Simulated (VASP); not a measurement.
Wanted: the native input for a VASP 6.6.1 run.

| Property | Result |
| --- | --- |
| Task | single point |
| Functional | r2SCAN |
| Potentials or basis | VASP PAW PBE potentials, release 64 (Ga_d, N_h) |
| Cutoff | 1460 eV |
| k mesh | 8 × 8 × 4 |
| Occupations | gaussian, width 0.01 eV |
| Spin | no spin polarisation |
| Dipole correction | no |
| Further INCAR settings | ALGO = Normal; EDIFF = 1e-06; NBANDS = 26 |

The system is GaN.

```
Ga N
1.0
     3.18310    0.00000    0.00000
    -1.59155    2.75665    0.00000
     0.00000    0.00000    5.18358
Ga N
2 2
Direct
  0.33333 0.66667 0.99911
  0.66667 0.33333 0.49911
  0.33333 0.66667 0.37589
  0.66667 0.33333 0.87589
```

These files were run (other wordings do the same):

POSCAR

```
GaN
1.0
    3.1831025582      0.0000000000      0.0000000000
   -1.5915512791      2.7566476782      0.0000000000
    0.0000000000      0.0000000000      5.1835786677
Ga N
2 2
Direct
    0.3333333333      0.6666666667     -0.0008903618
    0.6666666667      0.3333333333      0.4991096382
    0.3333333333      0.6666666667      0.3758903618
    0.6666666667      0.3333333333      0.8758903618
```

INCAR.step1

```
SYSTEM = GaN
PREC = Accurate ; ENCUT = 1460
ISMEAR = 0 ; SIGMA = 0.01
LREAL = .False. ; LASPH = .True.
NELM = 120 ; NBANDS = 26
GGA = PE ; ALGO = Normal
EDIFF = 1E-5 ; LWAVE = .True.
LCHARG = .False. ; GGA_COMPAT = .False.
```

INCAR.step2

```
SYSTEM = GaN
PREC = Accurate ; ENCUT = 1460
EDIFF = 1E-6 ; ISMEAR = 0
SIGMA = 0.01 ; LREAL = .False.
LASPH = .True. ; NELM = 120
ALGO = Normal ; ISIF = 2
LWAVE = .False. ; LCHARG = .False.
METAGGA = R2SCAN ; LMIXTAU = .True.
NBANDS = 26 ; ISTART = 1
GGA_COMPAT = .False.
```

KPOINTS

```
regular mesh
0
Gamma
  8 8 4
  0 0 0
```

Potentials or basis: VASP PAW PBE potentials, release 64 (Ga_d, N_h).

Run with:

```bash
$ cat potpaw_PBE.64/Ga_d/POTCAR potpaw_PBE.64/N_h/POTCAR > POTCAR
$ cp INCAR.step1 INCAR
$ mpirun -np 1 vasp_std > vasp.out
$ cp INCAR.step2 INCAR
$ mpirun -np 1 vasp_std > vasp.out
```

Results of the run:

```json
{
  "Pressure": "1.0 GPa",
  "Band gap on the k mesh": "2.34 eV"
}
```

Caveat: the PAW data sets were made with another functional, which shifts forces and pressure a little.

It took 8.3 min on 1 thread of Intel(R) Xeon(R) Platinum 8375C CPU @ 2.90GHz (Ice Lake) (shared host), peak memory 0.45 GiB.
